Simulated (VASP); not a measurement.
# Si (Fd-3m) in VASP: notebook, part 2 of 2

VASP 6.6.1. Earlier steps stand in the parts before.

### 5 Single point, r2SCAN

POSCAR

```
Si
1.0
    0.0000000000      2.7225966619      2.7225966619
    2.7225966619      0.0000000000      2.7225966619
    2.7225966619      2.7225966619      0.0000000000
Si
2
Direct
    0.5000000000      0.5000000000      0.5000000000
    0.7500000000      0.7500000000      0.7500000000
```

INCAR.step1

```
PREC = Accurate
ENCUT = 550
ISMEAR = -1
SIGMA = 0.05
LREAL = F
LASPH = T
NELM = 120
NBANDS = 11
GGA = PE
ALGO = Normal
EDIFF = 1E-5
LWAVE = T
LCHARG = F
GGA_COMPAT = F
```

INCAR.step2

```
PREC = Accurate
ENCUT = 550
EDIFF = 1E-6
ISMEAR = -1
SIGMA = 0.05
LREAL = F
LASPH = T
NELM = 120
ALGO = Normal
ISIF = 2
LWAVE = F
LCHARG = F
METAGGA = R2SCAN
LMIXTAU = T
NBANDS = 11
ISTART = 1
GGA_COMPAT = F
```

KPOINTS

```
regular mesh
0
Gamma
  9 9 9
```

Started as:

```bash
$ cat potpaw_PBE.64/Si/POTCAR > POTCAR
$ cp INCAR.step1 INCAR
$ mpirun -np 1 vasp_std > vasp.out
$ cp INCAR.step2 INCAR
$ mpirun -np 1 vasp_std > vasp.out
```

It took 73 s on 1 thread of Intel Xeon 8481C, shared host; peak memory 0.16 GiB.

The run converged. Its results:

| Quantity | Value |
| --- | --- |
| Free energy | -17.5488 eV |
| Pressure | -0.3 GPa |
| Band gap on the k mesh | 0.80 eV (least direct gap 2.75 eV) |

Levels at points of the mesh, in eV from the valence-band top:
```
           k point  band 1  band 2  band 3  band 4  band 5  band 6  band 7  band 8
(0.00, 0.00, 0.00)  -12.47    0.00    0.00    0.00    2.75    2.75    2.75    3.89
```

Caveat: the PAW data sets were made with another functional, which shifts forces and pressure a little; an odd mesh through Γ misses points on the zone boundary, where band edges can lie.

### 6 Single point, r2SCAN

POSCAR

```
Si
1.0
    0.0000000000      2.7227277380      2.7227277380
    2.7227277380      0.0000000000      2.7227277380
    2.7227277380      2.7227277380      0.0000000000
Si
2
Direct
    0.5000000000      0.5000000000      0.5000000000
    0.7500000000      0.7500000000      0.7500000000
```

INCAR.step1

```
SYSTEM = Si
ALGO     = Normal         ! electronic algorithm
EDIFF    = 1E-5           ! SCF threshold, eV
ENCUT    = 550            ! plane-wave cutoff, eV
GGA      = PE             ! functional
GGA_COMPAT= .False.      
ISMEAR   = -1             ! smearing method
LASPH    = .True.         ! aspherical terms in the spheres
LCHARG   = .False.        ! write CHGCAR
LREAL    = .False.        ! projectors in reciprocal space
LWAVE    = .True.         ! write WAVECAR
NBANDS   = 11             ! bands
NELM     = 120            ! most SCF steps
PREC     = Accurate       ! precision mode
SIGMA    = 0.01           ! smearing width, eV
```

INCAR.step2

```
SYSTEM = Si
ALGO     = Normal         ! electronic algorithm
EDIFF    = 1E-6           ! SCF threshold, eV
ENCUT    = 550            ! plane-wave cutoff, eV
GGA_COMPAT= .False.      
ISIF     = 2              ! what is computed and relaxed
ISMEAR   = -1             ! smearing method
ISTART   = 1            
LASPH    = .True.         ! aspherical terms in the spheres
LCHARG   = .False.        ! write CHGCAR
LMIXTAU  = .True.       
LREAL    = .False.        ! projectors in reciprocal space
LWAVE    = .False.        ! write WAVECAR
METAGGA  = R2SCAN         ! meta-GGA
NBANDS   = 11             ! bands
NELM     = 120            ! most SCF steps
PREC     = Accurate       ! precision mode
SIGMA    = 0.01           ! smearing width, eV
```

KPOINTS

```
k-points
0
Gamma
  10 10 10
  0 0 0
```

Potentials or basis: VASP PAW PBE potentials, release 64 (Si).

Started as:

```bash
$ cat potpaw_PBE.64/Si/POTCAR > POTCAR
$ cp INCAR.step1 INCAR
$ mpirun -np 1 vasp_std > vasp.out
$ cp INCAR.step2 INCAR
$ mpirun -np 1 vasp_std > vasp.out
```

It took 80 s on 1 thread of Intel Xeon 8481C, shared host; peak memory 0.17 GiB.

It converged, with:

```
Free energy            : -17.5496 eV
Pressure               : -0.3 GPa
Band gap on the k mesh : 0.79 eV (least direct gap 2.75 eV)
```

Levels at points of the mesh, in eV from the valence-band top:
```csv
k point,band 2,band 3,band 4,band 5,band 6,band 7
"(0.00, 0.00, 0.00)",0.00,0.00,0.00,2.75,2.75,2.75
"(0.50, 0.00, 0.00)",-7.23,-1.27,-1.27,1.85,3.59,3.59
"(0.50, 0.50, 0.00)",-8.13,-2.99,-2.99,0.94,0.94,10.81
```

Caveat: the PAW data sets were made with another functional, which shifts forces and pressure a little.

### 7 Single point, r2SCAN

POSCAR is that of step 6.

INCAR.step1

```
SYSTEM = Si
  PREC = Accurate
  ENCUT = 550
  ISMEAR = -1
  SIGMA = 1.0
  LREAL = .FALSE.
  LASPH = .TRUE.
  NELM = 120
  NBANDS = 11
  GGA = PE
  ALGO = Normal
  EDIFF = 1E-5
  LWAVE = .TRUE.
  LCHARG = .FALSE.
  GGA_COMPAT = .FALSE.
```

INCAR.step2

```
SYSTEM = Si
  PREC = Accurate
  ENCUT = 550
  EDIFF = 1E-6
  ISMEAR = -1
  SIGMA = 1.0
  LREAL = .FALSE.
  LASPH = .TRUE.
  NELM = 120
  ALGO = Normal
  ISIF = 2
  LWAVE = .FALSE.
  LCHARG = .FALSE.
  METAGGA = R2SCAN
  LMIXTAU = .TRUE.
  NBANDS = 11
  ISTART = 1
  GGA_COMPAT = .FALSE.
```

KPOINTS

```
regular mesh
0
G
  10 10 10
  0 0 0
```

Potentials or basis: VASP PAW PBE potentials, release 64 (Si).

Started as:

```bash
$ cat potpaw_PBE.64/Si/POTCAR > POTCAR
$ cp INCAR.step1 INCAR
$ mpirun -np 1 vasp_std > vasp.out
$ cp INCAR.step2 INCAR
$ mpirun -np 1 vasp_std > vasp.out
```

OUTCAR:

```text
SYSTEM = Si
   PREC = Accurate
   ENCUT = 550
   EDIFF = 1E-6
   ISMEAR = -1
   LREAL = .FALSE.
   LASPH = .TRUE.
   NELM = 120
   ISIF = 2
   METAGGA = R2SCAN
   ISTART = 1

 ion  position               nearest neighbor table
   1  0.500  0.500  0.500-   2 2.36   2 2.36   2 2.36   2 2.36
   2  0.750  0.750  0.750-   1 2.36   1 2.36   1 2.36   1 2.36

  LATTYP: Found a face centered cubic cell.
 ALAT       =     5.4454554760

  Lattice vectors:

 A1 = (   0.0000000000,   2.7227277380,   2.7227277380)
 A2 = (   2.7227277380,   0.0000000000,   2.7227277380)
 A3 = (   2.7227277380,   2.7227277380,   0.0000000000)

Analysis of symmetry for initial positions (statically):
=====================================================================
 Subroutine PRICEL returns:
 Original cell was already a primitive cell.

 Routine SETGRP: Setting up the symmetry group for a
 face centered cubic supercell.

 Subroutine GETGRP returns: Found 48 space group operations
 (whereof 24 operations were pure point group operations)
 out of a pool of 48 trial point group operations.

[... 165 lines left out ...]

 val. band max:        5.5531275065   @ k =   0.0000   0.0000   0.0000
 cond. band min:       6.4002788963   @ k =   0.4000   0.4000   0.0000
 fundamental gap:      0.8471513898
 Fermi energy:         5.9043602606

 k-point     1 :       0.0000    0.0000    0.0000
  band No.  band energies     occupation
      1      -6.9025      1.99999
      2       5.5531      1.17383
      3       5.5531      1.17383
      4       5.5531      1.17383
      5       8.3395      0.16106
      6       8.3395      0.16106
      7       8.3395      0.16106
      8       9.4282      0.05729
      9      13.7346      0.00079
     10      13.7346      0.00079
     11      14.3073      0.00045
[... 309 lines left out ...]
 k-point    24 :       0.4000    0.3000    0.0000
  band No.  band energies     occupation
      1      -4.6455      1.99995
      2      -0.0648      1.99490
      3       2.6056      1.92877
      4       3.0193      1.89421
      5       6.8715      0.55092
      6       8.1332      0.19438
      7      12.9985      0.00166
      8      13.0973      0.00150
      9      16.6443      0.00004
     10      17.0859      0.00003
     11      18.5140      0.00001

 [... further k-points ...]
[... 5 lines left out ...]
  --------------------------------------------------------------------------------------
  -------------------------------------------------------------------------------------
  Total        0.4788092      0.4788092      0.4788092     -0.0000000      0.0000000      0.0000000
  in kB       19.0033612     19.0033612     19.0033612     -0.0000000      0.0000000      0.0000000
  external PRESSURE =      19.0033612 kB  Pullay stress =       0.0000000 kB

 VOLUME and BASIS-vectors are now :
 -----------------------------------------------------------------------------
  energy-cutoff  :      550.00
  volume of cell :       40.37
      direct lattice vectors                 reciprocal lattice vectors
     0.000000000  2.722727738  2.722727738    -0.183639368  0.183639368  0.183639368
     2.722727738  0.000000000  2.722727738     0.183639368 -0.183639368  0.183639368
     2.722727738  2.722727738  0.000000000     0.183639368  0.183639368 -0.183639368

 POSITION                                       TOTAL-FORCE (eV/Angst)
 -----------------------------------------------------------------------------------
      2.72273      2.72273      2.72273        -0.000000     -0.000000     -0.000000
      4.08409      4.08409      4.08409         0.000000      0.000000      0.000000
 -----------------------------------------------------------------------------------
    total drift:                                0.000000     -0.000000     -0.000000

  FREE ENERGIE OF THE ION-ELECTRON SYSTEM (eV)
  ---------------------------------------------------
  free  energy   TOTEN  =       -18.2901964851 eV

  energy  without entropy=      -16.1195292702  energy(sigma->0) =      -17.20486288
```

OUTCAR.step1:

```text
SYSTEM = Si
   PREC = Accurate
   ENCUT = 550
   ISMEAR = -1
   LREAL = .FALSE.
   LASPH = .TRUE.
[... 559 lines left out ...]
      2.72273      2.72273      2.72273        -0.000000     -0.000000     -0.000000
      4.08409      4.08409      4.08409         0.000000      0.000000      0.000000
 -----------------------------------------------------------------------------------
    total drift:                                0.000000     -0.000000     -0.000000

  FREE ENERGIE OF THE ION-ELECTRON SYSTEM (eV)
  ---------------------------------------------------
  free  energy   TOTEN  =       -11.7167287489 eV

  energy  without entropy=       -9.2754201903  energy(sigma->0) =      -10.49607447
```

Wall time 78 s (1 thread of Intel Xeon 8481C, shared host); peak memory 0.17 GiB.

What came out:

```
Free energy            : -18.2902 eV
Pressure               : 1.9 GPa
Band gap on the k mesh : 0.85 eV (least direct gap 2.79 eV)
```

Caveat: so wide a smearing shifts energies and pressures; the PAW data sets were made with another functional, which shifts forces and pressure a little.

### 8 Summary

```tsv
level	k mesh	cutoff (eV)	smearing	grid for exact exchange (PRECFOCK)	share of exact exchange	gap on the mesh (eV)	pressure (GPa)
r2SCANh	5 × 5 × 5	520	fermi-dirac 0.1 eV	Normal	0.1	1.25	-0.6
r2SCAN	10 × 10 × 10	550	fermi-dirac 0.03 eV	-	-	0.79	-0.3
r2SCAN	10 × 10 × 10	550	fermi-dirac 0.2 eV	-	-	0.80	-0.3
r2SCAN	9 × 9 × 9	550	fermi-dirac 0.05 eV	-	-	0.80	-0.3
r2SCAN	10 × 10 × 10	550	fermi-dirac 0.01 eV	-	-	0.79	-0.3
r2SCAN	10 × 10 × 10	550	fermi-dirac 1 eV	-	-	0.85	1.9
```

Alike in all rows: task single point; potentials or basis VASP PAW PBE potentials, release 64 (Si); no spin polarisation; cell as given.

On the cell as given the gap runs from 0.79 eV (r2SCAN) to 1.25 eV (r2SCANh); the meshes differ, which moves gaps too. The pressure there spans -0.6 GPa (r2SCANh) to 1.9 GPa (r2SCAN); a positive pressure means that this level wants a larger cell, a negative one a smaller.

Caveats: the PAW data sets were made with another functional, which shifts forces and pressure a little; an odd mesh through Γ misses points on the zone boundary, where band edges can lie (at least some runs); so wide a smearing shifts energies and pressures (at least some runs).

Absolute energies hang on the potentials; compare differences alone.
